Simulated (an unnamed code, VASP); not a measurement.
One calculation of Sc2GaS, two programs

```xyz
4
Lattice="3.5599 0.0000 0.0000 0.0000 3.0827 3.6671 0.0000 -3.0827 3.6671" Properties=species:S:1:pos:R:3 pbc="T T T"
Sc    0.0000    1.3372    3.5698
Sc    0.0000   -1.3372    3.5698
Ga    0.0000    0.0000    5.9108
S     0.0000    0.0000    0.3968
```

Alike in both runs: task relaxation of cell and atoms; functional PBE; k mesh 6 × 4 × 4; occupations gaussian, width 0.1 eV; no spin polarisation.

|  | VASP | unnamed code |
| --- | --- | --- |
| version | VASP 6.6.1 | unnamed code |
| potentials or method | VASP PAW PBE potentials, release 64 (Sc_sv, Ga_d, S), cutoff 600 eV | scalar-relativistic, plane waves, PAW |
| valence electrons in the cell | 41 | 41 |

```tsv
	VASP	unnamed code	unnamed code less VASP
gap on the k mesh at the Fermi level, each at its own relaxed structure (eV)	none	none	-
relaxed volume (Å³/atom)	23.19	24.44	+1.249
relaxed length of the cell vector where the two differ most in proportion (Å)	3.430	3.571	+0.1417
```

A gap of «none» marks a metal or a gap that the smearing closes. One of these differences is far larger than is usual between the two programs; its cause wasn't traced.

Noted on VASP's run: the volume moved by over 15 %.

Run times:

- unnamed code: 171 s of wall time on 1 thread of an Intel Xeon Platinum 8175M (Skylake/Cascade Lake), started by `dft run input.yaml --threads 1 --pin off --max-ram 2560MiB --backend cpu --events-out ev --progress --plain --runs-dir out`.

Each run was timed once on a host shared with other jobs, which can slow it. The unnamed code's time covers its whole relaxation, of 17 steps. The unnamed code was a development build. These times show the scale of the cost.
